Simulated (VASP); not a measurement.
SrCl2:

```xyz
3
Lattice="4.2480 0.0000 0.0000 -2.1240 3.6788 0.0000 0.0000 0.0000 6.8528" Properties=species:S:1:pos:R:3 pbc="T T T"
Sr    0.0000    0.0000    0.0000
Cl    0.0000    2.4526    1.7269
Cl    2.1240    1.2263    5.1259
```

| Item | Value |
| --- | --- |
| Program | VASP 6.6.1 |
| Task | relaxation of cell and atoms |
| Functional | PBEsol |
| Potentials or basis | VASP PAW PBE potentials, release 64 (Sr_sv, Cl) |
| Cutoff | 600 eV |
| k mesh | 10 × 10 × 6 |
| Occupations | gaussian, width 0.05 eV |
| Spin | no spin polarisation |

At the start: pressure -2.7 GPa; volume 35.70 Å³/atom.

Task: How do energy, volume and symmetry change on relaxing?

Result: Over 13 steps the energy falls by 94.6 meV/atom and the volume is 33.11 Å³/atom (-7.2 %); space group P-3m1 (No. 164, to 0.1 Å) before and after.

The path:
```
step  energy change (eV)  largest force (eV/Å)  pressure (GPa)  volume (Å³)
   1              0.0000                0.9454           -2.66       107.09
   2             -0.1886                0.3520           -0.01        98.13
   3             -0.2000                0.1546            1.00        95.65
   4             -0.2412                0.1448            0.52        97.22
   5             -0.2758                0.1305           -0.83       101.61
   6             -0.2789                0.1347           -0.51       100.59
   7             -0.2837                0.0023            0.09        98.88
   8             -0.2837                0.0084            0.06        99.01
   9             -0.2837                0.0111            0.04        99.04
  10             -0.2838                0.0107            0.03        99.15
  11             -0.2838                0.0099           -0.05        99.49
  12             -0.2838                0.0101           -0.02        99.34
  13             -0.2838                0.0014            0.01        99.34
```

Final structure:
```yaml
crystal:
  lattice:
    - [4.38906, 0.00000, 0.00000]
    - [-2.19453, 3.80103, 0.00000]
    - [0.00000, 0.00000, 5.95462]
  atoms:
    - { symbol: Sr, position: [0.00000, 0.00000, 0.00000] }
    - { symbol: Cl, position: [0.33333, 0.66667, 0.23206] }
    - { symbol: Cl, position: [0.66667, 0.33333, 0.76794] }
```

Caveat: the PAW data sets were made with another functional, which shifts forces and pressure a little.

The PBEsol cell relaxation behind this (3 atoms in its input) needed 23 min of wall time on one MPI rank of virtual AMD Turin. Command: `mpirun -np 1 vasp_std > vasp.out`. The host was shared, so the time is rough.
